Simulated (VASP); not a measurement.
A run of VASP 6.6.1 is set up as follows.

The input INCAR:

```
ALGO     = Fast           # electronic algorithm
EDIFF    = 1E-6           # SCF threshold, eV
EDIFFG   = -0.01          # ionic threshold
ENCUT    = 600            # plane-wave cutoff, eV
GGA      = PE             # functional
IBRION   = 2              # ionic algorithm
ISIF     = 3              # what is computed and relaxed
ISMEAR   = 0              # smearing method
LASPH    = True           # aspherical terms in the spheres
LCHARG   = False          # write CHGCAR
LREAL    = False          # projectors in reciprocal space
LWAVE    = False          # write WAVECAR
NELM     = 100            # most SCF steps
NSW      = 100            # ionic steps
PREC     = Accurate       # precision mode
SIGMA    = 0.1            # smearing width, eV
```

File KPOINTS:

```
k-points
0
Gamma
  26 26 26
```

The input POSCAR:

```
Cr
1.0
   -2.2461480778      2.2461480778      1.2241579814
    2.2461480778     -2.2461480778      1.2241579814
    2.2461480778      2.2461480778     -1.2241579814
Cr
2
Direct
    0.0000000000      0.0000000000      0.0000000000
    0.7500000000      0.2500000000      0.5000000000
```

Potentials or basis: VASP PAW PBE potentials, release 64 (Cr_pv).

Launch:

```console
$ cat potpaw_PBE.64/Cr_pv/POTCAR > POTCAR
$ mpirun -np 1 vasp_std > vasp.out
```

Q: Estimate the band gap on the k mesh.

A: Zero (bands 12 and 13 overlap by 1.86 eV).

Q: What does it give for the relaxed volume?

A: 12.32 Å³/atom.

Q: Predict the space group after relaxing (to 0.1 Å).

A: I4_1/amd (No. 141).

Stress tensor (GPa, compression positive):
```
 0.10  0.00  0.00
 0.00  0.10  0.00
 0.00  0.00 -0.08
```

Caveat: the run has no spin polarisation. Spin polarisation is off, so any magnetic state and its effect on volume and gap are missing.

The PBE cell relaxation behind this (2 atoms in its input) needed 83 min of wall time on one MPI rank of virtual AMD Turin. The host was shared with other jobs, which can slow a run.
